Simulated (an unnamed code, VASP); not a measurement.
# Two plane-wave programs on PbSe2

POSCAR

```
PbSe2
1.0
    6.4877623740      0.0000000000      0.0000000000
    0.0000000000      6.4877623740      0.0000000000
    0.0000000000      0.0000000000      4.1497917791
Pb Se
2 4
Direct
    0.0000000000      0.0000000000      0.0000000000
    0.5000000000      0.5000000000      0.5000000000
    0.3034964799      0.3034964799      0.0000000000
    0.1965035201      0.8034964799      0.5000000000
    0.8034964799      0.1965035201      0.5000000000
    0.6965035201      0.6965035201      0.0000000000
```

The input INCAR.step1:

```
ALGO = Normal
EDIFF = 1E-5
ENCUT = 550
GGA = PE
GGA_COMPAT = False
ISMEAR = -1
LASPH = True
LCHARG = False
LREAL = False
LWAVE = True
NBANDS = 35
NELM = 120
PREC = Accurate
SIGMA = 0.02
```

INCAR.step2

```
ALGO = Normal
EDIFF = 1E-6
ENCUT = 550
GGA_COMPAT = False
ISIF = 2
ISMEAR = -1
ISTART = 1
LASPH = True
LCHARG = False
LMIXTAU = True
LREAL = False
LWAVE = False
METAGGA = R2SCAN
NBANDS = 35
NELM = 120
PREC = Accurate
SIGMA = 0.02
```

The input KPOINTS:

```
k-points
0
Gamma
  4 4 6
```

Input for the unnamed code:

```yaml
crystal:
  lattice:
    - [6.487762374, 0.0, 0.0]
    - [0.0, 6.487762374, 0.0]
    - [0.0, 0.0, 4.1497917791]
  atoms:
    - { symbol: Pb, position: [0.0, 0.0, 0.0] }
    - { symbol: Pb, position: [0.5, 0.5, 0.5] }
    - { symbol: Se, position: [0.3034964799, 0.3034964799, 0.0] }
    - { symbol: Se, position: [0.1965035201, 0.8034964799, 0.5] }
    - { symbol: Se, position: [0.8034964799, 0.1965035201, 0.5] }
    - { symbol: Se, position: [0.6965035201, 0.6965035201, 0.0] }
kpoints:
  mp_grid: { grid: [4, 4, 6] }
hamiltonian:
  xc: r2scan
scf:
  occupations: { method: fermi_dirac, width: 0.02 }
  n_extra_bands: 5
output:
  forces: true
  stress: true
  eigenvalues: true
```

Alike in both runs: task single point; functional r2SCAN; k mesh 4 × 4 × 6; occupations fermi-dirac, width 0.02 eV; no spin polarisation.

```csv
,VASP,unnamed code
version,VASP 6.6.1,unnamed code
potentials or method,"VASP PAW PBE potentials, release 64 (Pb_d, Se)","plane waves, PAW"
plane-wave cutoff (eV),550,500
valence electrons in the cell,52,92
```

|  | VASP | unnamed code | unnamed code less VASP |
| --- | --- | --- | --- |
| pressure (GPa) | 3.4 | 3.3 | -0.07 |
| traceless stress, the component that is largest in VASP (GPa) | 0.41 | 0.38 | -0.025 |
| rms of the force components (eV/Å) | 0.059 | 0.056 | -0.0025 |

VASP's potentials were made for PBE, not for r2SCAN. Atom by atom the forces differ by 0.003 eV/Å (rms over components). With one functional, cell and mesh, what is left measures potentials, basis and numerics. VASP's potentials hold 52 valence electrons a cell and the unnamed code's 92, so a difference there can come from the potentials and not from the codes.

Spin-orbit coupling is off throughout.

Time and hardware:

- unnamed code: 16 s of wall time on 2 threads of an Arm Neoverse V1, started by `dft run input.yaml --threads 2 --pin off --max-ram 3686MiB --backend cpu --events-out ev --progress --plain --runs-dir out`.

Each time is that of a single run on a shared host, so it is rough. A run may also have computed things that aren't shown. The unnamed code was a development build. These times show the scale of the cost.
